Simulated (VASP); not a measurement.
TmB3Au: single point with PBE

TmB3Au:

```
Tm B Au
1.0
     5.07065    0.00000    0.00000
    -2.53532    4.39131    0.00000
     0.00000    0.00000    5.43115
Tm B Au
2 6 2
Direct
  0.33333 0.66667 0.75000
  0.66667 0.33333 0.25000
  0.22371 0.77629 0.25000
  0.44741 0.22371 0.75000
  0.22371 0.44741 0.25000
  0.77629 0.22371 0.75000
  0.55259 0.77629 0.25000
  0.77629 0.55259 0.75000
  0.00000 0.00000 0.00000
  0.00000 0.00000 0.50000
```

- Program: VASP 6.6.1
- Task: single point
- Functional: PBE
- Potentials or basis: VASP PAW PBE potentials, release 64 (Tm_3, B, Au), 4f in core
- Cutoff: 420 eV
- k mesh: 6 × 6 × 6
- Occupations: gaussian, width 0.1 eV
- Spin: no spin polarisation
- Dipole correction: no
- k mesh for the DOS: 9 × 9 × 9
- Occupations for the DOS: tetrahedron
- Further INCAR settings: ALGO = Normal; EDIFF = 1e-06

```json
{"Valence electrons inside the program's atomic spheres": "Tm 8.71; B 1.88; Au 9.84"}
```

Levels at points of the mesh, in eV from the Fermi level:
```csv
k point,band 26,band 27,band 28,band 29,band 30,band 31,band 32,band 33
"(0.00, 0.00, 0.00)",-1.18,-1.18,-1.07,0.36,0.36,1.33,1.33,3.11
```

Run time: 2.7 min on 1 thread of Intel(R) Xeon(R) Platinum 8559C (Emerald Rapids), with other jobs on the host, peak memory 0.31 GiB.

Caveat: spin-orbit coupling is left out, which moves the levels of the heavy elements; the 4f electrons are frozen in the core, so they carry no moment and show no levels. Spin polarisation is off, so any magnetic state and its effect on volume and gap are missing.
